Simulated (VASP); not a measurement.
# Mg2GeN3 (P3m1) in VASP: single point with PBE

Aim: the single point of Mg2GeN3 with PBE.

Everything below comes from runs of VASP 6.6.1. Logs are shortened: lines on timing, memory, paths and dates and some standing lists are left out, and cuts for length are marked.

### Step 1. The cell of the first run

The structure is trigonal, space group P3m1 (No. 156). The conventional cell has a = 3.091 Å, b = 3.091 Å, c = 8.518 Å, α = 90.00°, β = 90.00°, γ = 120.00°. Mg (site symmetry 3m) has 6 N at 2.11 to 2.37 Å and 1 Mg at 2.65 Å within 2.8 Å. Within 2.8 Å of Mg (site symmetry 3m) lie 6 N at 2.09 to 2.79 Å and 1 Mg at 2.65 Å. Ge (site symmetry 3m) has 4 N at 1.77 to 1.97 Å within 2.3 Å. Within 2.6 Å of N (site symmetry 3m) lie 3 Ge at 1.97 Å. N (site symmetry 3m) has 6 Mg at 2.09 to 2.37 Å within 2.8 Å. Within 2.3 Å of N (site symmetry 3m) lie 1 Ge at 1.77 Å and 3 Mg at 2.11 Å.

The cell was generated, and may not be a known phase.

### Step 2. Single point, PBE

INCAR reads:

```
SYSTEM = Mg2GeN3
  ALGO = Normal
  EDIFF = 1E-6
  ENCUT = 600
  GGA = PE
  GGA_COMPAT = .FALSE.
  ISIF = 2
  ISMEAR = 0
  LASPH = .TRUE.
  LCHARG = .FALSE.
  LREAL = .FALSE.
  LWAVE = .FALSE.
  NBANDS = 26
  NELM = 120
  PREC = Accurate
  SIGMA = 0.1
```

KPOINTS reads:

```
k-points
0
G
  6 6 2
  0 0 0
```

POSCAR reads:

```
Mg2GeN3
1.0
    3.0907956139      0.0000000000      0.0000000000
   -1.5453978069      2.6767075195      0.0000000000
    0.0000000000      0.0000000000      8.5178493822
Mg Ge N
2 1 3
Direct
    0.6666666667      0.3333333333      0.9025795929
    0.6666666667      0.3333333333      0.2131417510
    0.0000000000      0.0000000000      0.5635028192
    0.3333333333      0.6666666667      0.4650556916
    0.3333333333      0.6666666667      0.0849563619
    0.0000000000      0.0000000000      0.7707637934
```

Potentials or basis: VASP PAW PBE potentials, release 64 (Mg, Ge_d, N).

Run with:

```console
cat potpaw_PBE.64/Mg/POTCAR potpaw_PBE.64/Ge_d/POTCAR potpaw_PBE.64/N/POTCAR > POTCAR
mpirun -np 1 vasp_std > vasp.out
```

OUTCAR:

```text
SYSTEM = Mg2GeN3
   EDIFF = 1E-6
   ENCUT = 600
   GGA = PE
   ISIF = 2
   ISMEAR = 0
   LASPH = .TRUE.
   LREAL = .FALSE.
   NELM = 120
   PREC = Accurate

 ion  position               nearest neighbor table
   1  0.667  0.333  0.903-   6 2.11   6 2.11   6 2.11   5 2.37   5 2.37   5 2.37   2 2.65
   2  0.667  0.333  0.213-   5 2.09   5 2.09   5 2.09   1 2.65
   3  0.000  0.000  0.564-   6 1.77   4 1.97   4 1.97   4 1.97
   4  0.333  0.667  0.465-   3 1.97   3 1.97   3 1.97
   5  0.333  0.667  0.085-   2 2.09   2 2.09   2 2.09   1 2.37   1 2.37   1 2.37
   6  0.000  0.000  0.771-   3 1.77   1 2.11   1 2.11   1 2.11

  LATTYP: Found a hexagonal cell.
 ALAT       =     3.0907956139
 C/A-ratio  =     2.7558759770

  Lattice vectors:

 A1 = (   3.0907956139,   0.0000000000,   0.0000000000)
 A2 = (  -1.5453978069,   2.6767075195,   0.0000000000)
 A3 = (   0.0000000000,   0.0000000000,   8.5178493822)

Analysis of symmetry for initial positions (statically):
=====================================================================
 Subroutine PRICEL returns:
 Original cell was already a primitive cell.

 Routine SETGRP: Setting up the symmetry group for a
 hexagonal supercell.

 Subroutine GETGRP returns: Found  6 space group operations
 (whereof  6 operations were pure point group operations)
 out of a pool of 24 trial point group operations.

The static configuration has the point symmetry C_3v.

Analysis of symmetry for dynamics (positions and initial velocities):
=====================================================================
 Subroutine PRICEL returns:
 Original cell was already a primitive cell.

 Routine SETGRP: Setting up the symmetry group for a
 hexagonal supercell.

 Subroutine GETGRP returns: Found  6 space group operations
 (whereof  6 operations were pure point group operations)
 out of a pool of 24 trial point group operations.

The dynamic configuration has the point symmetry C_3v.

 Subroutine INISYM returns: Found  6 space group operations
 (whereof  6 operations are pure point group operations),
 and found     1 'primitive' translations

----------------------------------------------------------------------------------------

                                     Primitive cell

  volume of cell :      70.4695

  direct lattice vectors                    reciprocal lattice vectors
     3.090795614  0.000000000  0.000000000     0.323541290  0.186796651  0.000000000
    -1.545397807  2.676707519  0.000000000     0.000000000  0.373593302  0.000000000
     0.000000000  0.000000000  8.517849382     0.000000000  0.000000000  0.117400526

  length of vectors
     3.090795614  3.090795614  8.517849382     0.373593302  0.373593302  0.117400526

  position of ions in fractional coordinates (direct lattice)
     0.666666667  0.333333333  0.902579593
     0.666666667  0.333333333  0.213141751
     0.000000000  0.000000000  0.563502819
     0.333333333  0.666666667  0.465055692
     0.333333333  0.666666667  0.084956362
     0.000000000  0.000000000  0.770763793

  ion indices of the primitive-cell ions
   primitive index   ion index
                 1           1
                 2           2
                 3           3
                 4           4
                 5           5
                 6           6

----------------------------------------------------------------------------------------

 KPOINTS: k-points

Automatic generation of k-mesh.
 Grid dimensions read from file:
 generate k-points for:    6    6    2

 Generating k-lattice:

  Cartesian coordinates                     Fractional coordinates (reciprocal lattice)
     0.053923548  0.031132775  0.000000000     0.166666667  0.000000000  0.000000000
     0.000000000  0.062265550  0.000000000     0.000000000  0.166666667  0.000000000
     0.000000000  0.000000000  0.058700263     0.000000000  0.000000000  0.500000000

  Length of vectors
     0.062265550  0.062265550  0.058700263

  Shift w.r.t. Gamma in fractional coordinates (k-lattice)
     0.000000000  0.000000000  0.000000000

 Subroutine IBZKPT returns following result:
 ===========================================

 Found     14 irreducible k-points:

 Following reciprocal coordinates:
            Coordinates               Weight
  0.000000  0.000000  0.000000      1.000000
  0.166667  0.000000  0.000000      6.000000
  0.333333  0.000000  0.000000      6.000000
  0.500000  0.000000  0.000000      3.000000
  0.166667  0.166667  0.000000      6.000000
  0.333333  0.166667  0.000000     12.000000
  0.333333  0.333333  0.000000      2.000000
  0.000000  0.000000  0.500000      1.000000
  0.166667  0.000000  0.500000      6.000000
  0.333333  0.000000  0.500000      6.000000
  0.500000  0.000000  0.500000      3.000000
  0.166667  0.166667  0.500000      6.000000
  0.333333  0.166667  0.500000     12.000000
  0.333333  0.333333  0.500000      2.000000
   k-points           NKPTS =     14   k-points in BZ     NKDIM =     14   number of bands    NBANDS=     26
   number of dos      NEDOS =    301   number of ions     NIONS =      6
   total plane-waves  NPLWV =  54880
   dimension x,y,z NGX =    28 NGY =   28 NGZ =   70
   dimension x,y,z NGXF=    56 NGYF=   56 NGZF=  140
   ions per type =               2   1   3
   NGX,Y,Z   is equivalent  to a cutoff of  15.06, 15.06, 13.66 a.u.
   NGXF,Y,Z  is equivalent  to a cutoff of  30.12, 30.12, 27.32 a.u.
 SYSTEM =  Mg2GeN3
   PREC   = accura    normal or accurate (medium, high low for compatibility)
   ISTART =      0    job   : 0-new  1-cont  2-samecut
   ICHARG =      2    charge: 1-file 2-atom 10-const
   ISPIN  =      1    spin polarized calculation?
   LNONCOLLINEAR =      F non collinear calculations
   LSORBIT =      F    spin-orbit coupling
   LASPH  =      T    aspherical Exc in radial PAW
   ENCUT  =  600.0 eV  44.10 Ry    6.64 a.u.   6.17  6.17 17.01*2*pi/ulx,y,z
   NELM   =    120;   NELMIN=  2; NELMDL= -5     # of ELM steps
   EDIFF  = 0.1E-05   stopping-criterion for ELM
   LREAL  =      F    real-space projection
   EDIFFG = 0.1E-04   stopping-criterion for IOM
   NSW    =      0    number of steps for IOM
   IBRION =     -1    ionic relax: 0-MD 1-quasi-New 2-CG
   NFREE  =      0    steps in history (QN), initial steepest desc. (CG)
   ISIF   =      2    stress and relaxation
   ISYM   =      2    0-nonsym 1-usesym 2-fastsym
   POTIM  = 0.5000    time-step for ionic-motion
   TEBEG  =    0.0;   TEEND  =   0.0 temperature during run
   PSTRESS=    0.0 pullay stress
   NELECT =      33.0000    total number of electrons
   NUPDOWN=      -1.0000    fix difference up-down
   EMIN   =  10.00;   EMAX   =-10.00  energy-range for DOS
   EFERMI =   0.00;   METHOD = LEGACY
   ISMEAR =     0;   SIGMA  =   0.10  broadening in eV -4-tet -1-fermi 0-gaus
   EFERMI_NEDOS =   21; number of points for ismear=-14 and -15
   IALGO  =     38    algorithm
   IMIX   =      4    mixing-type and parameters
     AMIX     =   0.40;   BMIX     =  1.00
     AMIX_MAG =   1.60;   BMIX_MAG =  1.00
  volume/ion in A,a.u.               =      11.74        79.26
  Fermi-wavevector in a.u.,A,eV,Ry     =   1.271293  2.402396 21.989554  1.616187
  Thomas-Fermi vector in A             =   2.404234
   LORBIT       =      0    0 simple, 1 ext, 2 COOP (PROOUT), +10 PAW based schemes
   GGA     = PE    functional components
   LHFCALC =     F    Hartree Fock is set to
   AEXX    =    0.0000 exact exchange contribution
   IVDW    =     0    specifies the selected vdW correction
   LEPSILON=     F    determine dielectric tensor
   LRPA    =     F    only Hartree local field effects (RPA)
 non-spin polarized calculation
 Gauss-broadening in eV      SIGMA  =   0.10
  energy-cutoff  :      600.00
  volume of cell :       70.47
 maximum number of plane-waves:      2382
 NGX is ok and might be reduce to    28

 number of electron      32.9999999 magnetization

 Free energy of the ion-electron system (eV)
  ---------------------------------------------------
  ext. energy  EPLUGINS =         0.00000000
  ---------------------------------------------------
  free energy    TOTEN  =       -33.13415123 eV

  energy without entropy =      -33.11666097  energy(sigma->0) =      -33.12540610

 E-fermi :   4.5057     XC(G=0): -10.6988

 val. band max:        4.3753629046   @ k =   0.5000   0.0000   0.5000
 cond. band min:       4.5128405807   @ k =   0.3333   0.0000   0.0000
 fundamental gap:      0.1374776760
 Fermi energy:         4.5056583050

 k-point     1 :       0.0000    0.0000    0.0000
  band No.  band energies     occupation
      1     -20.5408      2.00000
      2     -20.5408      2.00000
      3     -20.5336      2.00000
      4     -20.3731      2.00000
      5     -20.3731      2.00000
      6     -13.0578      2.00000
[... 18 lines left out ...]
     25      15.4228      0.00000
     26      17.4519      0.00000

 k-point     2 :       0.1667    0.0000    0.0000
  band No.  band energies     occupation
      1     -20.5605      2.00000
      2     -20.5205      2.00000
      3     -20.5125      2.00000
      4     -20.3869      2.00000
      5     -20.3759      2.00000
      6     -12.6347      2.00000
[... 18 lines left out ...]
     25      15.3189      0.00000
     26      15.9072      0.00000

 k-point     3 :       0.3333    0.0000    0.0000
  band No.  band energies     occupation
      1     -20.5909      2.00000
      2     -20.4816      2.00000
      3     -20.4800      2.00000
      4     -20.4126      2.00000
      5     -20.3812      2.00000
      6     -11.5069      2.00000
[... 282 lines left out ...]
 k-point    13 :       0.3333    0.1667    0.5000
  band No.  band energies     occupation
      1     -20.5864      2.00000
      2     -20.4847      2.00000
      3     -20.4636      2.00000
      4     -20.4174      2.00000
      5     -20.3898      2.00000
      6     -10.6746      2.00000
[... 18 lines left out ...]
     25      14.6671      0.00000
     26      15.1163      0.00000

 k-point    14 :       0.3333    0.3333    0.5000
  band No.  band energies     occupation
      1     -20.5704      2.00000
      2     -20.4865      2.00000
      3     -20.4704      2.00000
      4     -20.4071      2.00000
      5     -20.4058      2.00000
      6     -10.1309      2.00000
[... 18 lines left out ...]
     25      14.6328      0.00000
     26      15.6181      0.00000

------------------------ aborting loop because EDIFF is reached ----------------------------------------

  FORCE on cell =-STRESS in cart. coord.  units (eV):
  Direction    XX          YY          ZZ          XY          YZ          ZX
  --------------------------------------------------------------------------------------
  -------------------------------------------------------------------------------------
  Total       -0.1405263     -0.1405263     -0.2757781     -0.0000000      0.0000000     -0.0000000
  in kB       -3.1949712     -3.1949712     -6.2700250     -0.0000000      0.0000000     -0.0000000
  external PRESSURE =      -4.2199891 kB  Pullay stress =       0.0000000 kB

 VOLUME and BASIS-vectors are now :
 -----------------------------------------------------------------------------
  energy-cutoff  :      600.00
  volume of cell :       70.47
      direct lattice vectors                 reciprocal lattice vectors
     3.090795614  0.000000000  0.000000000     0.323541290  0.186796651  0.000000000
    -1.545397807  2.676707519  0.000000000     0.000000000  0.373593302  0.000000000
     0.000000000  0.000000000  8.517849382     0.000000000  0.000000000  0.117400526

 POSITION                                       TOTAL-FORCE (eV/Angst)
 -----------------------------------------------------------------------------------
      1.54540      0.89224      7.68804         0.000000     -0.000000      0.015927
      1.54540      0.89224      1.81551         0.000000     -0.000000     -0.025305
      0.00000      0.00000      4.79983         0.000000      0.000000      0.084517
     -0.00000      1.78447      3.96127        -0.000000      0.000000     -0.020283
     -0.00000      1.78447      0.72365         0.000000     -0.000000     -0.007024
      0.00000      0.00000      6.56525         0.000000     -0.000000     -0.047834
 -----------------------------------------------------------------------------------
    total drift:                                0.000000      0.000000      0.000692

  FREE ENERGIE OF THE ION-ELECTRON SYSTEM (eV)
  ---------------------------------------------------
  free  energy   TOTEN  =       -33.1341512324 eV

  energy  without entropy=      -33.1166609667  energy(sigma->0) =      -33.12540610
```

Run time: 62 s. Hardware: 1 thread of Intel Xeon 8481C, shared host; peak memory 0.23 GiB.

Results:

| Quantity | Value |
| --- | --- |
| Free energy | -33.1342 eV |
| Pressure | -0.4 GPa |
| Largest force | 0.085 eV/Å |
| Band gap on the k mesh | zero (an odd number of electrons rules out a gap without spin polarisation) |

Forces in eV/Å, atoms in the order of the input:
```
Mg   0.000  0.000  0.016
Mg   0.000  0.000 -0.025
Ge   0.000  0.000  0.085
N    0.000  0.000 -0.020
N    0.000  0.000 -0.007
N    0.000  0.000 -0.048
```

Caveat: the k points lie up to 0.39 Å⁻¹ apart, too coarse for converged energies and pressures of a metal; an odd number of electrons without spin polarisation forces a metal; a magnetic or distorted state may lie lower.

The gap in the log of VASP goes by the Fermi energy; the results here count the filled bands.